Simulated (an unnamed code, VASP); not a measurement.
# CsBr in VASP and in the unnamed code

The input INCAR:

```
SYSTEM = CsBr
ALGO     = Normal         ! electronic algorithm
EDIFF    = 1E-6           ! SCF threshold, eV
ENCUT    = 500            ! plane-wave cutoff, eV
GGA      = PE             ! functional
GGA_COMPAT= .FALSE.      
ISIF     = 2              ! what is computed and relaxed
ISMEAR   = -1             ! smearing method
LASPH    = .TRUE.         ! aspherical terms in the spheres
LCHARG   = .TRUE.         ! write CHGCAR
LELF     = .TRUE.         ! ELF
LREAL    = .FALSE.        ! projectors in reciprocal space
LVHAR    = .TRUE.       
LWAVE    = .FALSE.        ! write WAVECAR
NBANDS   = 15             ! bands
NELM     = 120            ! most SCF steps
PREC     = Accurate       ! precision mode
SIGMA    = 0.05           ! smearing width, eV
```

The input KPOINTS:

```
k-points
0
G
  6 6 6
  0 0 0
```

File POSCAR:

```
CsBr
1.0
    4.4104598805      0.0000000000      0.0000000000
    0.0000000000      4.4104598805      0.0000000000
    0.0000000000      0.0000000000      4.4104598805
Cs Br
1 1
Direct
    0.0000000000      0.0000000000      0.0000000000
    0.5000000000      0.5000000000      0.5000000000
```

File input.yaml:

```yaml
crystal:
  lattice:
    - [4.4104598805, 0.0, 0.0]
    - [0.0, 4.4104598805, 0.0]
    - [0.0, 0.0, 4.4104598805]
  atoms:
    - { symbol: Cs, position: [0.0, 0.0, 0.0] }
    - { symbol: Br, position: [0.5, 0.5, 0.5] }
kpoints:
  mp_grid: { grid: [6, 6, 6] }
scf:
  occupations: { method: fermi_dirac, width: 0.05 }
hamiltonian:
  xc: pbe
  pseudopotentials: { kind: all_electron, lapw: { basis_error: 0.0005 } }
output:
  forces: true
  stress: true
  eigenvalues: true
```

Change from the starting cell: volume scaled by 1.06.

Alike in both runs: task single point; functional PBE; k mesh 6 × 6 × 6; occupations fermi-dirac, width 0.05 eV; no spin polarisation.

|  | VASP | unnamed code |
| --- | --- | --- |
| version | VASP 6.6.1 | unnamed code |
| potentials or method | VASP PAW PBE potentials, release 64 (Cs_sv, Br), cutoff 500 eV | all-electron LAPW, scalar-relativistic |

The unnamed code gave:

* gap on the k mesh at the Fermi level (eV): 4.20
* least direct gap on the mesh (eV): 4.23
* pressure (GPa): -0.2

Q: What did VASP give for the same quantities?

A: gap on the k mesh at the Fermi level (eV): 4.19; least direct gap on the mesh (eV): 4.22; pressure (GPa): -0.1.

The unnamed code ran all-electron here, and VASP with PAW potentials.

Neither program's run includes spin-orbit coupling.

Run times:

- unnamed code: 10 s of wall time on 1 thread of an AMD EPYC 7R43 (Zen 3), started by `dft run input.yaml --threads 1 --pin off --max-ram 3072MiB --backend cpu --events-out ev --progress --plain --runs-dir out`.

Each time is that of a single run on a shared host, so it is rough. A time includes anything else that the run computed. The unnamed code was a development build. These times show the scale of the cost.
